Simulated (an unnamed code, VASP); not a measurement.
# B2SbAs: VASP beside the unnamed code

The input POSCAR:

```
B2SbAs
1.0
    3.5470589556      0.0000000000      0.0000000000
    0.0000000000      3.5470589556      0.0000000000
    0.0000000000      0.0000000000      5.0342303853
As B Sb
1 2 1
Direct
    0.0000000000      0.0000000000      0.0000000000
    0.0000000000      0.5000000000      0.7698922570
    0.5000000000      0.0000000000      0.2301077430
    0.5000000000      0.5000000000      0.5000000000
```

Contents of INCAR.step1:

```
SYSTEM = B2SbAs
  PREC = Accurate
  ENCUT = 520
  ISMEAR = 0
  SIGMA = 0.01
  LREAL = .False.
  LASPH = .True.
  NELM = 100
  NBANDS = 16
  GGA = PE
  ALGO = Normal
  EDIFF = 1E-4
  LWAVE = .True.
  LCHARG = .False.
```

INCAR.step2

```
SYSTEM = B2SbAs
  PREC = Accurate
  ENCUT = 520
  EDIFF = 1E-7
  ISMEAR = 0
  SIGMA = 0.01
  LREAL = .False.
  LASPH = .True.
  NELM = 100
  ALGO = Normal
  ISIF = 2
  LWAVE = .False.
  LCHARG = .True.
  METAGGA = R2SCAN
  LMIXTAU = .True.
  LELF = .True.
  LVHAR = .True.
  NBANDS = 16
  ISTART = 1
```

The input KPOINTS:

```
Automatic mesh
0
Gamma
  6 6 4
  0 0 0
```

Input for the unnamed code:

```yaml
crystal:
  lattice:
    - [3.5470589556, 0.0, 0.0]
    - [0.0, 3.5470589556, 0.0]
    - [0.0, 0.0, 5.0342303853]
  atoms:
    - { symbol: As, position: [0.0, 0.0, 0.0] }
    - { symbol: B, position: [0.0, 0.5, 0.769892257] }
    - { symbol: Sb, position: [0.5, 0.5, 0.5] }
    - { symbol: B, position: [0.5, 0.0, 0.230107743] }
kpoints:
  mp_grid: { grid: [6, 6, 4] }
hamiltonian:
  xc: r2scan
scf:
  occupations: { method: fixed }
  n_extra_bands: 5
output:
  forces: true
  stress: true
  eigenvalues: true
```

Alike in both runs: task single point; functional r2SCAN; k mesh 6 × 6 × 4; no spin polarisation.

|  | VASP | unnamed code |
| --- | --- | --- |
| version | VASP 6.6.1 | unnamed code |
| potentials or method | VASP PAW PBE potentials, release 64 (As, B, Sb) | plane waves, PAW |
| plane-wave cutoff (eV) | 520 | 500 |
| occupations | gaussian, width 0.01 eV | fixed |
| valence electrons in the cell | 16 | 36 |

The unnamed code gave:

```
gap on the k mesh at the Fermi level (eV) : 0.97
pressure (GPa)                            : 0.0
rms of the force components (eV/Å)        : 0.000
```

What did VASP give for the same quantities?

gap on the k mesh at the Fermi level (eV): 0.97; pressure (GPa): 0.4; rms of the force components (eV/Å): 0.024.

VASP's potentials were made for PBE, not for r2SCAN. VASP's potentials hold 16 valence electrons a cell and the unnamed code's 36, so a difference there can come from the potentials and not from the codes.

Neither program's run includes spin-orbit coupling.

Cost of the runs:

|  | VASP | unnamed code |
| --- | --- | --- |
| wall time | not given | 6.5 s |
| run on | 1 core | 2 threads |
| processor | AMD EPYC 7R13 | Arm Neoverse V1 |
| launch command | `mpirun -np 1 vasp_std > vasp.out` | `dft run input.yaml --threads 2 --pin off --max-ram 2764MiB --backend cpu --events-out ev --progress --plain --runs-dir out` |

Each run was timed once on a shared host, so it is rough. A time includes anything else that the run computed. The unnamed code was a development build. These times show the scale of the cost.
